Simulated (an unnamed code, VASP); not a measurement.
## One calculation of CaC2, two programs

```xyz
3
Lattice="-1.8319 1.8319 3.2958 1.8319 -1.8319 3.2958 1.8319 1.8319 -3.2958" Properties=species:S:1:pos:R:3 pbc="T T T"
Ca    0.0000    0.0000    0.0000
C     0.0000    0.0000    3.9528
C     0.0000    0.0000    2.6387
```

Change from the starting cell: strain -0.025 along x and y, +0.050 along z, atoms carried along.

Alike in both runs: task single point; functional LDA; k mesh 10 × 10 × 10; occupations gaussian, width 0.05 eV; no spin polarisation.

```csv
,VASP,unnamed code
version,VASP 6.6.1,unnamed code
potentials or method,"VASP PAW LDA potentials, release 64 (Ca_sv, C)","scalar-relativistic, plane waves, PAW"
plane-wave cutoff (eV),600,420
valence electrons in the cell,18,18
```

VASP gave:

| Quantity | Value |
| --- | --- |
| gap on the k mesh at the Fermi level (eV) | 0.37 |
| least direct gap on the mesh (eV) | 1.63 |
| pressure (GPa) | -5.8 |
| traceless stress, the component that is largest in VASP (GPa) | -19.71 |
| rms of the force components (eV/Å) | 1.741 |

**Question.** Estimate the unnamed code's values.

**Answer.** gap on the k mesh at the Fermi level (eV): 0.38; least direct gap on the mesh (eV): 1.64; pressure (GPa): -6.2; traceless stress, the component that is largest in VASP (GPa): -19.86; rms of the force components (eV/Å): 1.780.

LDA's correlation is that of Perdew and Zunger in VASP and of Perdew and Wang (1992) in the unnamed code. Atom by atom the forces differ by 0.039 eV/Å (rms over components).
